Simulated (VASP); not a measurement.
# NiO3 (P1) in VASP: single point with PBE

Aim: the single point of NiO3 with PBE.

Everything below comes from runs of VASP 6.6.1. Logs are shortened: lines on timing, memory, paths and dates and some standing lists are left out, and cuts for length are marked.

## (1) The cell of the first run

The typed cell holds 4 atoms: a = 4.518 Å, b = 4.388 Å, c = 4.735 Å, α = 61.01°, β = 60.78°, γ = 60.72°.

## (2) Single point, PBE

INCAR reads:

```
ALGO     = Normal         # electronic algorithm
EDIFF    = 1E-6           # SCF threshold, eV
ENCUT    = 600            # plane-wave cutoff, eV
GGA      = PE             # functional
GGA_COMPAT= False        
ISIF     = 2              # what is computed and relaxed
ISMEAR   = -1             # smearing method
LASPH    = True           # aspherical terms in the spheres
LCHARG   = False          # write CHGCAR
LREAL    = False          # projectors in reciprocal space
LWAVE    = False          # write WAVECAR
NBANDS   = 22             # bands
NELM     = 120            # most SCF steps
PREC     = Accurate       # precision mode
SIGMA    = 0.15           # smearing width, eV
```

KPOINTS reads:

```
Automatic mesh
0
Gamma
  2 2 2
  0.5 0.5 0.5
```

POSCAR reads:

```
NiO3
1.0
   -0.0227280000      3.2522450000      3.1360490000
    3.1315350000      0.0392740000      3.0740470000
    3.3172870000      3.3759950000     -0.1464780000
Ni O
1 3
Direct
    0.5920380000      0.4166910000      0.7553640000
    0.2426480000      0.3908990000      0.8156170000
    0.7719140000      0.6198960000      0.3792900000
    0.5916750000      0.3943150000      1.0846930000
```

Potentials or basis: VASP PAW PBE potentials, release 64 (Ni, O).

The run is started by

```sh
> cat potpaw_PBE.64/Ni/POTCAR potpaw_PBE.64/O/POTCAR > POTCAR
> mpirun -np 1 vasp_std > vasp.out
```

OUTCAR:

```text
EDIFF = 1E-6
   ENCUT = 600
   GGA = PE
   ISIF = 2
   ISMEAR = -1
   LASPH = True
   LREAL = False
   NELM = 120
   PREC = Accurate

 ion  position               nearest neighbor table
   1  0.592  0.417  0.755-   2 1.51   4 1.51   3 1.54
   2  0.243  0.391  0.816-   1 1.51
   3  0.772  0.620  0.379-   1 1.54
   4  0.592  0.394  0.085-   1 1.51

  Warning from LATTYP: Got some problem with cell dimensions!
  Tried to take original basis but could not verify dimensions!
  LATTYP: Found a triclinic cell.
 ALAT       =    11.9233815293
 B/A-ratio  =     0.5334520982
 C/A-ratio  =     0.8595060546
 COS(alpha) =     0.0053275462
 COS(beta)  =     0.6014845244
 COS(gamma) =     0.7973232320

  Lattice vectors:

 A1 = (   2.7600310000,  -6.6341680000,   9.5150970000)
 A2 = (  -0.2084800000,  -0.0844760000,   6.3565740000)
 A3 = (   2.9912390000,  -9.8019370000,   0.0224740000)

Analysis of symmetry for initial positions (statically):
=====================================================================
 Subroutine PRICEL returns:
 Original cell was already a primitive cell.

 Routine SETGRP: Setting up the symmetry group for a
 triclinic supercell.

 Subroutine GETGRP returns: Found  1 space group operations
 (whereof  1 operations were pure point group operations)
 out of a pool of  2 trial point group operations.

The static configuration has the point symmetry C_1 .

Analysis of symmetry for dynamics (positions and initial velocities):
=====================================================================
 Subroutine PRICEL returns:
 Original cell was already a primitive cell.

 Routine SETGRP: Setting up the symmetry group for a
 triclinic supercell.

 Subroutine GETGRP returns: Found  1 space group operations
 (whereof  1 operations were pure point group operations)
 out of a pool of  2 trial point group operations.

The dynamic configuration has the point symmetry C_1 .

 Subroutine INISYM returns: Found  1 space group operations
 (whereof  1 operations are pure point group operations),
 and found     1 'primitive' translations

----------------------------------------------------------------------------------------

                                     Primitive cell

  volume of cell :      67.6384

  direct lattice vectors                    reciprocal lattice vectors
    -0.022728000  3.252245000  3.136049000    -0.153518015  0.157546450  0.154376156
     3.131535000  0.039274000  3.074047000     0.163570700 -0.153756420  0.160638811
     3.317287000  3.375995000 -0.146478000     0.145987812  0.146226217 -0.150586126

  length of vectors
     4.518010340  4.388373145  4.735313198     0.268739023  0.276045718  0.255677001

  position of ions in fractional coordinates (direct lattice)
     0.592038000  0.416691000  0.755364000
     0.242648000  0.390899000  0.815617000
     0.771914000  0.619896000  0.379290000
     0.591675000  0.394315000  0.084693000

  ion indices of the primitive-cell ions
   primitive index   ion index
                 1           1
                 2           2
                 3           3
                 4           4

----------------------------------------------------------------------------------------

 KPOINTS: Automatic mesh

Automatic generation of k-mesh.
 Grid dimensions read from file:
 generate k-points for:    2    2    2

 Generating k-lattice:

  Cartesian coordinates                     Fractional coordinates (reciprocal lattice)
    -0.076759008  0.078773225  0.077188078     0.500000000 -0.000000000 -0.000000000
     0.081785350 -0.076878210  0.080319406     0.000000000  0.500000000  0.000000000
     0.072993906  0.073113108 -0.075293063     0.000000000 -0.000000000  0.500000000

  Length of vectors
     0.134369511  0.138022859  0.127838501

  Shift w.r.t. Gamma in fractional coordinates (k-lattice)
     0.500000000  0.500000000  0.500000000

 Subroutine IBZKPT returns following result:
 ===========================================

 Found      4 irreducible k-points:

 Following reciprocal coordinates:
            Coordinates               Weight
  0.250000  0.250000  0.250000      2.000000
 -0.250000  0.250000  0.250000      2.000000
  0.250000 -0.250000  0.250000      2.000000
 -0.250000 -0.250000  0.250000      2.000000
   k-points           NKPTS =      4   k-points in BZ     NKDIM =      4   number of bands    NBANDS=     22
   number of dos      NEDOS =    301   number of ions     NIONS =      4
   total plane-waves  NPLWV =  51840
   dimension x,y,z NGX =    36 NGY =   36 NGZ =   40
   dimension x,y,z NGXF=    72 NGYF=   72 NGZF=   80
   ions per type =               1   3
   NGX,Y,Z   is equivalent  to a cutoff of  13.25, 13.64, 14.04 a.u.
   NGXF,Y,Z  is equivalent  to a cutoff of  26.49, 27.28, 28.09 a.u.
 SYSTEM =  unknown system
   PREC   = accura    normal or accurate (medium, high low for compatibility)
   ISTART =      0    job   : 0-new  1-cont  2-samecut
   ICHARG =      2    charge: 1-file 2-atom 10-const
   ISPIN  =      1    spin polarized calculation?
   LNONCOLLINEAR =      F non collinear calculations
   LSORBIT =      F    spin-orbit coupling
   LASPH  =      T    aspherical Exc in radial PAW
   ENCUT  =  600.0 eV  44.10 Ry    6.64 a.u.   9.02  8.76  9.46*2*pi/ulx,y,z
   NELM   =    120;   NELMIN=  2; NELMDL= -5     # of ELM steps
   EDIFF  = 0.1E-05   stopping-criterion for ELM
   LREAL  =      F    real-space projection
   EDIFFG = 0.1E-04   stopping-criterion for IOM
   NSW    =      0    number of steps for IOM
   IBRION =     -1    ionic relax: 0-MD 1-quasi-New 2-CG
   NFREE  =      0    steps in history (QN), initial steepest desc. (CG)
   ISIF   =      2    stress and relaxation
   ISYM   =      2    0-nonsym 1-usesym 2-fastsym
   POTIM  = 0.5000    time-step for ionic-motion
   TEBEG  =    0.0;   TEEND  =   0.0 temperature during run
   PSTRESS=    0.0 pullay stress
   NELECT =      28.0000    total number of electrons
   NUPDOWN=      -1.0000    fix difference up-down
   EMIN   =  10.00;   EMAX   =-10.00  energy-range for DOS
   EFERMI =   0.00;   METHOD = LEGACY
   ISMEAR =    -1;   SIGMA  =   0.15  broadening in eV -4-tet -1-fermi 0-gaus
   EFERMI_NEDOS =   21; number of points for ismear=-14 and -15
   IALGO  =     38    algorithm
   IMIX   =      4    mixing-type and parameters
     AMIX     =   0.40;   BMIX     =  1.00
     AMIX_MAG =   1.60;   BMIX_MAG =  1.00
  volume/ion in A,a.u.               =      16.91       114.11
  Fermi-wavevector in a.u.,A,eV,Ry     =   1.220102  2.305659 20.254313  1.488650
  Thomas-Fermi vector in A             =   2.355332
   LORBIT       =      0    0 simple, 1 ext, 2 COOP (PROOUT), +10 PAW based schemes
   GGA     = PE    functional components
   LHFCALC =     F    Hartree Fock is set to
   AEXX    =    0.0000 exact exchange contribution
   IVDW    =     0    specifies the selected vdW correction
   LEPSILON=     F    determine dielectric tensor
   LRPA    =     F    only Hartree local field effects (RPA)
 non-spin polarized calculation
  energy-cutoff  :      600.00
  volume of cell :       67.64
 maximum number of plane-waves:      2268
   NGX = 17   NGY = 17   NGZ = 19

 number of electron      27.9999999 magnetization

 Free energy of the ion-electron system (eV)
  ---------------------------------------------------
  ext. energy  EPLUGINS =         0.00000000
  ---------------------------------------------------
  free energy    TOTEN  =       -17.68836007 eV

  energy without entropy =      -17.34832612  energy(sigma->0) =      -17.51834310

 E-fermi :  -1.3975     XC(G=0):  -8.0179

 val. band max:       -1.4301397810   @ k =   0.2500   0.2500   0.2500
 cond. band min:      -1.2933319027   @ k =   0.2500  -0.2500   0.2500
 fundamental gap:      0.1368078783
 Fermi energy:        -1.3975344609

 k-point     1 :       0.2500    0.2500    0.2500
  band No.  band energies     occupation
      1     -19.9242      2.00000
      2     -19.1090      2.00000
      3     -18.7888      2.00000
      4      -8.0418      2.00000
      5      -7.7697      2.00000
      6      -6.7564      2.00000
[... 14 lines left out ...]
     21      12.3705      0.00000
     22      13.2228      0.00000

 k-point     2 :      -0.2500    0.2500    0.2500
  band No.  band energies     occupation
      1     -19.7661      2.00000
      2     -19.1934      2.00000
      3     -18.8661      2.00000
      4      -8.1067      2.00000
      5      -7.9373      2.00000
      6      -6.7127      2.00000
[... 14 lines left out ...]
     21      12.2207      0.00000
     22      13.5275      0.00000

 k-point     3 :       0.2500   -0.2500    0.2500
  band No.  band energies     occupation
      1     -19.8217      2.00000
      2     -19.1010      2.00000
      3     -18.8933      2.00000
      4      -8.0582      2.00000
      5      -7.8265      2.00000
      6      -6.8558      2.00000
[... 14 lines left out ...]
     21      11.5968      0.00000
     22      12.2156      0.00000

 k-point     4 :      -0.2500   -0.2500    0.2500
  band No.  band energies     occupation
      1     -19.6930      2.00000
      2     -19.1767      2.00000
      3     -18.9673      2.00000
      4      -8.1713      2.00000
      5      -7.9191      2.00000
      6      -6.5894      2.00000
[... 14 lines left out ...]
     21      11.7330      0.00000
     22      13.2937      0.00000

------------------------ aborting loop because EDIFF is reached ----------------------------------------

  FORCE on cell =-STRESS in cart. coord.  units (eV):
  Direction    XX          YY          ZZ          XY          YZ          ZX
  --------------------------------------------------------------------------------------
  -------------------------------------------------------------------------------------
  Total        4.4083026      9.5444391      9.7346369      4.9659660      3.1240485     -2.2772066
  in kB      104.4211223    226.0827185    230.5880057    117.6307053     74.0005126    -53.9410498
  external PRESSURE =     187.0306155 kB  Pullay stress =       0.0000000 kB

 VOLUME and BASIS-vectors are now :
 -----------------------------------------------------------------------------
  energy-cutoff  :      600.00
  volume of cell :       67.64
      direct lattice vectors                 reciprocal lattice vectors
    -0.022728000  3.252245000  3.136049000    -0.153518015  0.157546450  0.154376156
     3.131535000  0.039274000  3.074047000     0.163570700 -0.153756420  0.160638811
     3.317287000  3.375995000 -0.146478000     0.145987812  0.146226217 -0.150586126

 POSITION                                       TOTAL-FORCE (eV/Angst)
 -----------------------------------------------------------------------------------
      3.79719      4.49192      3.02694        -1.623325      0.024297      1.275050
      3.92423      3.55802      1.84313        -0.083027     -3.556571     -4.668941
      3.18190      3.81528      4.27079        -1.504807     -0.886688      3.347108
      1.50231      2.22568      3.05526         3.211159      4.418961      0.046782
 -----------------------------------------------------------------------------------
    total drift:                               -0.000402     -0.000094     -0.000012

  FREE ENERGIE OF THE ION-ELECTRON SYSTEM (eV)
  ---------------------------------------------------
  free  energy   TOTEN  =       -17.6883600703 eV

  energy  without entropy=      -17.3483261208  energy(sigma->0) =      -17.51834310
```

Run time: 26 s. Hardware: 1 thread of AMD EPYC 7R43 (Zen 3), shared host; peak memory 0.17 GiB.

What came out:

* Free energy: -17.6884 eV
* Pressure: 18.7 GPa
* Largest force: 5.870 eV/Å

Forces on the atoms (eV/Å):
```
Ni  -1.623  0.024  1.275
O   -0.083 -3.557 -4.669
O   -1.505 -0.887  3.347
O    3.211  4.419  0.047
```

Levels at points of the mesh, in eV from the Fermi level:
| k point | band 10 | band 11 | band 12 | band 13 | band 14 | band 15 | band 16 | band 17 | band 18 | band 19 |
| --- | --- | --- | --- | --- | --- | --- | --- | --- | --- | --- |
| (0.25, 0.25, 0.25) | -2.64 | -2.25 | -1.30 | -1.13 | -0.21 | -0.03 | 1.28 | 1.89 | 6.71 | 10.24 |

Caveat: the k points lie up to 0.87 Å⁻¹ apart; the run has no spin polarisation; semilocal functionals often make such compounds metallic where correlation or magnetic order opens a gap, which also shifts bond lengths; forces of over 1 eV/Å act on the atoms, so gaps and moduli don't describe the material at rest. Spin polarisation is off, so any magnetic state and its effect on volume and gap are missing.
